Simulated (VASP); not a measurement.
# CaMg2InSb (a cell with a defect) in VASP: single point with PBE

Aim: the single point of CaMg2InSb (a cell with a defect) with PBE.

Program: VASP 6.6.1. These are calculated values, not measurements. Logs are shortened: lines on timing, memory, paths and dates and some standing lists are left out, and cuts for length are marked.

## (1) The cell of the first run

The cell holds a defect, 5 atoms: a = 4.617 Å, b = 4.541 Å, c = 7.329 Å, α = 90.86°, β = 89.42°, γ = 121.29°.

## (2) Single point, PBE

INCAR reads:

```
SYSTEM = CaMg2InSb
PREC = Accurate
ENCUT = 520
EDIFF = 1E-6
ISMEAR = -1
SIGMA = 0.1
LREAL = .False.
LASPH = .True.
NELM = 120
ALGO = Normal
ISIF = 2
LWAVE = .False.
LCHARG = .True.
GGA = PE
LELF = .True.
LVHAR = .True.
NBANDS = 24
GGA_COMPAT = .False.
```

KPOINTS reads:

```
Automatic mesh
0
Gamma
  5 5 3
  0.5 0.5 0.5
```

POSCAR reads:

```
CaMg2InSb
1.0
    4.6163610000     -0.0292990000      0.0230630000
   -2.3335540000      3.8951440000     -0.0339240000
    0.0375150000     -0.0420580000      7.3283160000
Ca Mg Sb In
1 2 1 1
Direct
    0.9906510000      0.9964610000      0.0058790000
    0.3436220000      0.6972860000      0.6338950000
    0.6564290000      0.3298380000      0.3795680000
    0.3123020000      0.6395210000      0.2403170000
    0.6657980000      0.3366970000      0.7539120000
```

Potentials or basis: VASP PAW PBE potentials, release 64 (Ca_sv, Mg, Sb, In_d).

On the command line:

```
$ cat potpaw_PBE.64/Ca_sv/POTCAR potpaw_PBE.64/Mg/POTCAR potpaw_PBE.64/Sb/POTCAR potpaw_PBE.64/In_d/POTCAR > POTCAR
$ mpirun -np 1 vasp_std > vasp.out
```

OUTCAR:

```text
SYSTEM = CaMg2InSb
   PREC = Accurate
   ENCUT = 520
   EDIFF = 1E-6
   ISMEAR = -1
   LREAL = .False.
   LASPH = .True.
   NELM = 120
   ISIF = 2
   GGA = PE

 ion  position               nearest neighbor table
   1  0.991  0.996  0.006-   4 3.01   5 3.14   4 3.18   4 3.23   5 3.24   5 3.25
   2  0.344  0.697  0.634-   5 2.62   5 2.81   5 2.88   4 2.89   3 3.10   3 3.27   3 3.29
   3  0.656  0.330  0.380-   5 2.74   4 2.78   4 2.82   4 2.86   2 3.10   2 3.27   2 3.29
   4  0.312  0.640  0.240-   3 2.78   3 2.82   3 2.86   2 2.89   1 3.01   1 3.18   1 3.23
   5  0.666  0.337  0.754-   2 2.62   3 2.74   2 2.81   2 2.88   1 3.14   1 3.24   1 3.25

  LATTYP: Found a triclinic cell.
 ALAT       =     4.5407897870
 B/A-ratio  =     2.3372184069
 C/A-ratio  =     1.0166759092
 COS(alpha) =     0.0024341776
 COS(beta)  =     0.5193739991
 COS(gamma) =     0.6194186306

  Lattice vectors:

 A1 = (   2.3335540000,  -3.8951440000,   0.0339240000)
 A2 = (   0.0132320000,  -7.7189310000,  -7.2835310000)
 A3 = (   4.6163610000,  -0.0292990000,   0.0230630000)

Analysis of symmetry for initial positions (statically):
=====================================================================
 Subroutine PRICEL returns:
 Original cell was already a primitive cell.

 Routine SETGRP: Setting up the symmetry group for a
 triclinic supercell.

 Subroutine GETGRP returns: Found  1 space group operations
 (whereof  1 operations were pure point group operations)
 out of a pool of  2 trial point group operations.

The static configuration has the point symmetry C_1 .

Analysis of symmetry for dynamics (positions and initial velocities):
=====================================================================
 Subroutine PRICEL returns:
 Original cell was already a primitive cell.

 Routine SETGRP: Setting up the symmetry group for a
 triclinic supercell.

 Subroutine GETGRP returns: Found  1 space group operations
 (whereof  1 operations were pure point group operations)
 out of a pool of  2 trial point group operations.

The dynamic configuration has the point symmetry C_1 .

 Subroutine INISYM returns: Found  1 space group operations
 (whereof  1 operations are pure point group operations),
 and found     1 'primitive' translations

----------------------------------------------------------------------------------------

                                     Primitive cell

  volume of cell :     131.2646

  direct lattice vectors                    reciprocal lattice vectors
     4.616361000 -0.029299000  0.023063000     0.217449456  0.130269291 -0.000365534
    -2.333554000  3.895144000 -0.033924000     0.001628332  0.257718250  0.001470737
     0.037515000 -0.042058000  7.328316000    -0.000676799  0.000783049  0.136464956

  length of vectors
     4.616511585  4.540789787  7.328532708     0.253484690  0.257727590  0.136468881

  position of ions in fractional coordinates (direct lattice)
     0.990651000  0.996461000  0.005879000
     0.343622000  0.697286000  0.633895000
     0.656429000  0.329838000  0.379568000
     0.312302000  0.639521000  0.240317000
     0.665798000  0.336697000  0.753912000

  ion indices of the primitive-cell ions
   primitive index   ion index
                 1           1
                 2           2
                 3           3
                 4           4
                 5           5

----------------------------------------------------------------------------------------

 KPOINTS: Automatic mesh

Automatic generation of k-mesh.
 Grid dimensions read from file:
 generate k-points for:    5    5    3

 Generating k-lattice:

  Cartesian coordinates                     Fractional coordinates (reciprocal lattice)
     0.043489891  0.026053858 -0.000073107     0.200000000  0.000000000 -0.000000000
     0.000325666  0.051543650  0.000294147    -0.000000000  0.200000000 -0.000000000
    -0.000225600  0.000261016  0.045488319     0.000000000  0.000000000  0.333333333

  Length of vectors
     0.050696938  0.051545518  0.045489627

  Shift w.r.t. Gamma in fractional coordinates (k-lattice)
     0.500000000  0.500000000  0.500000000

 Subroutine IBZKPT returns following result:
 ===========================================

 Found     38 irreducible k-points:

 Following reciprocal coordinates:
            Coordinates               Weight
  0.100000  0.100000  0.166667      2.000000
  0.300000  0.100000  0.166667      2.000000
  0.500000  0.100000  0.166667      2.000000
 -0.300000  0.100000  0.166667      2.000000
 -0.100000  0.100000  0.166667      2.000000
  0.100000  0.300000  0.166667      2.000000
[... 16 lines left out ...]
  0.500000 -0.100000  0.166667      2.000000
 -0.300000 -0.100000  0.166667      2.000000
 [... further k-points ...]
   k-points           NKPTS =     38   k-points in BZ     NKDIM =     38   number of bands    NBANDS=     24
   number of dos      NEDOS =    301   number of ions     NIONS =      5
   total plane-waves  NPLWV =  72576
   dimension x,y,z NGX =    36 NGY =   36 NGZ =   56
   dimension x,y,z NGXF=    72 NGYF=   72 NGZF=  112
   ions per type =               1   2   1   1
   NGX,Y,Z   is equivalent  to a cutoff of  12.96, 13.18, 12.70 a.u.
   NGXF,Y,Z  is equivalent  to a cutoff of  25.93, 26.36, 25.41 a.u.
 SYSTEM =  CaMg2InSb
   PREC   = accura    normal or accurate (medium, high low for compatibility)
   ISTART =      0    job   : 0-new  1-cont  2-samecut
   ICHARG =      2    charge: 1-file 2-atom 10-const
   ISPIN  =      1    spin polarized calculation?
   LNONCOLLINEAR =      F non collinear calculations
   LSORBIT =      F    spin-orbit coupling
   LASPH  =      T    aspherical Exc in radial PAW
   ENCUT  =  520.0 eV  38.22 Ry    6.18 a.u.   8.58  8.44 13.63*2*pi/ulx,y,z
   NELM   =    120;   NELMIN=  2; NELMDL= -5     # of ELM steps
   EDIFF  = 0.1E-05   stopping-criterion for ELM
   LREAL  =      F    real-space projection
   EDIFFG = 0.1E-04   stopping-criterion for IOM
   NSW    =      0    number of steps for IOM
   IBRION =     -1    ionic relax: 0-MD 1-quasi-New 2-CG
   NFREE  =      0    steps in history (QN), initial steepest desc. (CG)
   ISIF   =      2    stress and relaxation
   ISYM   =      2    0-nonsym 1-usesym 2-fastsym
   POTIM  = 0.5000    time-step for ionic-motion
   TEBEG  =    0.0;   TEEND  =   0.0 temperature during run
   PSTRESS=    0.0 pullay stress
   NELECT =      32.0000    total number of electrons
   NUPDOWN=      -1.0000    fix difference up-down
   EMIN   =  10.00;   EMAX   =-10.00  energy-range for DOS
   EFERMI =   0.00;   METHOD = LEGACY
   ISMEAR =    -1;   SIGMA  =   0.10  broadening in eV -4-tet -1-fermi 0-gaus
   EFERMI_NEDOS =   21; number of points for ismear=-14 and -15
   IALGO  =     38    algorithm
   IMIX   =      4    mixing-type and parameters
     AMIX     =   0.40;   BMIX     =  1.00
     AMIX_MAG =   1.60;   BMIX_MAG =  1.00
  volume/ion in A,a.u.               =      26.25       177.16
  Fermi-wavevector in a.u.,A,eV,Ry     =   1.022686  1.932596 14.230149  1.045886
  Thomas-Fermi vector in A             =   2.156379
   LORBIT       =      0    0 simple, 1 ext, 2 COOP (PROOUT), +10 PAW based schemes
   GGA     = PE    functional components
   LHFCALC =     F    Hartree Fock is set to
   AEXX    =    0.0000 exact exchange contribution
   IVDW    =     0    specifies the selected vdW correction
   LEPSILON=     F    determine dielectric tensor
   LRPA    =     F    only Hartree local field effects (RPA)
 non-spin polarized calculation
  energy-cutoff  :      520.00
  volume of cell :      131.26
 maximum number of plane-waves:      3556
 NGX is ok and might be reduce to    36
   NGX = 17   NGY = 17   NGZ = 27

 number of electron      31.9999998 magnetization

 Free energy of the ion-electron system (eV)
  ---------------------------------------------------
  ext. energy  EPLUGINS =         0.00000000
  ---------------------------------------------------
  free energy    TOTEN  =       -12.93165523 eV

  energy without entropy =      -12.83518471  energy(sigma->0) =      -12.88341997

 E-fermi :   4.3937     XC(G=0):  -9.0556

 val. band max:        4.3884918833   @ k =   0.5000   0.3000   0.5000
 cond. band min:       4.4038476511   @ k =   0.1000   0.5000   0.5000
 fundamental gap:      0.0153557678
 Fermi energy:         4.3936953899

 k-point     1 :       0.1000    0.1000    0.1667
  band No.  band energies     occupation
      1     -36.5297      2.00000
      2     -17.5901      2.00000
      3     -17.5641      2.00000
      4     -17.5574      2.00000
      5      -9.9040      2.00000
      6      -9.8682      2.00000
[... 16 lines left out ...]
     23       8.6057      0.00000
     24       8.8870      0.00000

 k-point     2 :       0.3000    0.1000    0.1667
  band No.  band energies     occupation
      1     -36.5289      2.00000
      2     -17.5877      2.00000
      3     -17.5787      2.00000
      4     -17.5625      2.00000
      5      -9.9032      2.00000
      6      -9.8640      2.00000
[... 16 lines left out ...]
     23       8.7948      0.00000
     24       8.9895      0.00000

 k-point     3 :       0.5000    0.1000    0.1667
  band No.  band energies     occupation
      1     -36.5287      2.00000
      2     -17.5877      2.00000
      3     -17.5805      2.00000
      4     -17.5651      2.00000
      5      -9.9015      2.00000
      6      -9.8654      2.00000
[... 16 lines left out ...]
     23       8.6303      0.00000
     24       8.7041      0.00000
[... 514 lines left out ...]
 k-point    23 :       0.5000   -0.1000    0.1667
  band No.  band energies     occupation
      1     -36.5287      2.00000
      2     -17.5877      2.00000
      3     -17.5805      2.00000
      4     -17.5651      2.00000
      5      -9.9015      2.00000
      6      -9.8654      2.00000
[... 16 lines left out ...]
     23       8.6716      0.00000
     24       8.9045      0.00000

 k-point    24 :      -0.3000   -0.1000    0.1667
  band No.  band energies     occupation
      1     -36.5289      2.00000
      2     -17.5877      2.00000
      3     -17.5787      2.00000
      4     -17.5625      2.00000
      5      -9.9031      2.00000
      6      -9.8640      2.00000
[... 16 lines left out ...]
     23       8.3969      0.00000
     24       8.9041      0.00000

 [... further k-points ...]

------------------------ aborting loop because EDIFF is reached ----------------------------------------

  FORCE on cell =-STRESS in cart. coord.  units (eV):
  Direction    XX          YY          ZZ          XY          YZ          ZX
  --------------------------------------------------------------------------------------
  -------------------------------------------------------------------------------------
  Total        2.5957077      5.4531848      5.4963387      0.4877766      1.1002795     -0.3236174
  in kB       31.6824454     66.5599717     67.0866957      5.9536578     13.4296886     -3.9499783
  external PRESSURE =      55.1097043 kB  Pullay stress =       0.0000000 kB

 VOLUME and BASIS-vectors are now :
 -----------------------------------------------------------------------------
  energy-cutoff  :      520.00
  volume of cell :      131.26
      direct lattice vectors                 reciprocal lattice vectors
     4.616361000 -0.029299000  0.023063000     0.217449456  0.130269291 -0.000365534
    -2.333554000  3.895144000 -0.033924000     0.001628332  0.257718250  0.001470737
     0.037515000 -0.042058000  7.328316000    -0.000676799  0.000783049  0.136464956

 POSITION                                       TOTAL-FORCE (eV/Angst)
 -----------------------------------------------------------------------------------
      2.24813      3.85209      0.03213         0.035394     -0.170630     -0.013366
     -0.01709      2.67930      4.62965         0.072378     -0.810933     -0.241271
      2.27486      1.24957      2.78554        -0.064834     -0.099142     -0.601533
     -0.04164      2.47177      1.74663         0.051249      0.481676     -0.069025
      2.31615      1.26027      5.52884        -0.094188      0.599029      0.925196
 -----------------------------------------------------------------------------------
    total drift:                                0.000720     -0.000143     -0.000297

  FREE ENERGIE OF THE ION-ELECTRON SYSTEM (eV)
  ---------------------------------------------------
  free  energy   TOTEN  =       -12.9316552346 eV

  energy  without entropy=      -12.8351847082  energy(sigma->0) =      -12.88341997
```

Wall time 72 s (1 thread of Intel Xeon Platinum 8488C (Sapphire Rapids), shared host); peak memory 0.35 GiB.

Results:

```
Free energy            : -12.9317 eV
Pressure               : 5.5 GPa
Largest force          : 1.106 eV/Å
Band gap on the k mesh : zero (bands 16 and 17 overlap by 1.58 eV)
```

Forces in eV/Å, atoms in the order of the input:
```
Ca   0.035 -0.171 -0.013
Mg   0.072 -0.811 -0.241
Mg  -0.065 -0.099 -0.602
Sb   0.051  0.482 -0.069
In  -0.094  0.599  0.925
```

Levels at points of the mesh, in eV from the Fermi level:
```tsv
k point	band 14	band 15	band 16	band 17	band 18	band 19
(0.50, 0.50, 0.50)	-1.50	-1.14	0.09	0.49	1.45	2.05
```

Caveat: spin-orbit coupling is left out, which moves the levels of the heavy elements.
